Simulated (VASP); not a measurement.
## Cu: single point with PBEsol

Crystal: Cu.

```xyz
1
Lattice="-1.4145 1.4451 1.3275 1.4757 -1.4451 1.3925 1.4145 1.4451 -1.3275" Properties=species:S:1:pos:R:3 pbc="T T T"
Cu    0.0000    0.0000    0.0000
```

This cell differs from its parent crystal: strain +0.0450 x Voigt [0, 0, 0, 0, 1, 0].

| Item | Value |
| --- | --- |
| Program | VASP 6.6.1 |
| Task | single point |
| Functional | PBEsol |
| Potentials or basis | VASP PAW PBE potentials, release 64 (Cu) |
| Cutoff | 520 eV |
| k mesh | 30 × 30 × 30 |
| Occupations | gaussian, width 0.15 eV |
| Spin | no spin polarisation |

- Pressure: 1.4 GPa
- Band gap on the k mesh: zero (an odd number of electrons rules out a gap without spin polarisation)

Stress tensor (GPa, compression positive):
```
 1.29  0.00 -4.66
 0.00  1.65  0.00
-4.66  0.00  1.31
```

Levels at points of the mesh, in eV from the Fermi level:
```tsv
k point	band 2	band 3	band 4	band 5	band 6	band 7	band 8	band 9	band 10	band 11
(0.00, 0.00, 0.00)	-3.46	-3.14	-3.05	-2.29	-2.01	24.59	24.79	26.22	28.77	28.84
(0.50, 0.00, 0.00)	-4.08	-2.18	-1.91	-1.37	-0.54	4.81	16.52	18.26	21.20	24.68
(0.00, 0.50, 0.00)	-4.15	-2.10	-1.85	-1.42	-0.89	4.29	17.68	17.94	21.75	24.89
(0.50, 0.50, 0.00)	-3.77	-2.37	-2.10	-1.40	-1.02	4.13	18.24	20.00	22.71	26.09
(0.50, 0.00, 0.50)	-4.01	-2.25	-1.97	-1.30	-0.17	5.33	16.92	16.94	20.98	24.08
(0.50, 0.50, 0.50)	-4.82	-1.65	-1.57	-1.42	7.57	7.59	9.99	13.30	14.03	17.16
```

Wall time 9.6 min on 1 thread of Intel(R) Xeon(R) Platinum 8488C (Sapphire Rapids), on a shared host, peak memory 0.97 GiB.

Caveat: the cell differs from its parent crystal (strain +0.0450 x Voigt [0, 0, 0, 0, 1, 0]); the PAW data sets were made with another functional, which shifts forces and pressure a little.
